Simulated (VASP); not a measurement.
Wanted: the native input for a VASP 6.6.1 run.

```yaml
Task: relaxation of cell and atoms
Functional: PBEsol
Potentials_or_basis: VASP PAW PBE potentials, release 64 (Te)
Cutoff: 600 eV
k_mesh: 15 × 15 × 15
Occupations: fermi-dirac, width 0.05 eV
Spin: no spin polarisation
Target_pressure: 20 GPa
Dipole_correction: no
Further_INCAR_settings: ALGO = Normal; EDIFF = 1e-06; IBRION = 2; EDIFFG = -0.02; NSW = 80; ISIF = 3
```

The structure of Te lies in POSCAR:

```
Te
1.0
    3.0600000000      0.0000000000      0.0000000000
    0.0000000000      3.0600000000      0.0000000000
    0.0000000000      0.0000000000      3.0600000000
Te
1
Direct
    0.0000000000      0.0000000000      0.0000000000
```

This isn't the form of Te at room conditions, which is trigonal, of chains.

The input as run:

INCAR

```
SYSTEM = Te
  PREC = Accurate
  ENCUT = 600
  EDIFF = 1E-6
  ISMEAR = -1
  SIGMA = 0.05
  LREAL = .False.
  LASPH = .True.
  NELM = 100
  ALGO = Normal
  ISIF = 3
  LWAVE = .False.
  LCHARG = .False.
  GGA = PS
  IBRION = 2
  NSW = 80
  EDIFFG = -0.02
  PSTRESS = 200.0
```

KPOINTS

```
Automatic mesh
0
Gamma
  15 15 15
  0 0 0
```

Potentials or basis: VASP PAW PBE potentials, release 64 (Te).

Command:

```console
$ cat potpaw_PBE.64/Te/POTCAR > POTCAR
$ mpirun -np 1 vasp_std > vasp.out
```

Results of the run:

- Relaxed volume: 25.33 Å³/atom
- Relaxed cell: a = 2.937 Å, b = 2.937 Å, c = 2.937 Å, α = 90.00°, β = 90.00°, γ = 90.00°
- Space group after relaxing (to 0.1 Å): Pm-3m (No. 221)
- Energy change on relaxing (the run minimises the enthalpy): +257.6 meV/atom
- Ionic steps: 5
- Pressure after relaxing: 20.0 GPa
- Band gap on the k mesh: zero (bands 3 and 4 overlap by 7.36 eV)

Caveat: the cell is relaxed towards a set pressure, so the run minimises the enthalpy, not the energy; the PAW data sets were made with another functional, which shifts forces and pressure a little; spin-orbit coupling is left out, which moves the levels of the heavy elements.

It took 30 s on 1 thread of AMD EPYC 9R45 96-Core Processor (Zen 5) (shared host), peak memory 0.14 GiB.
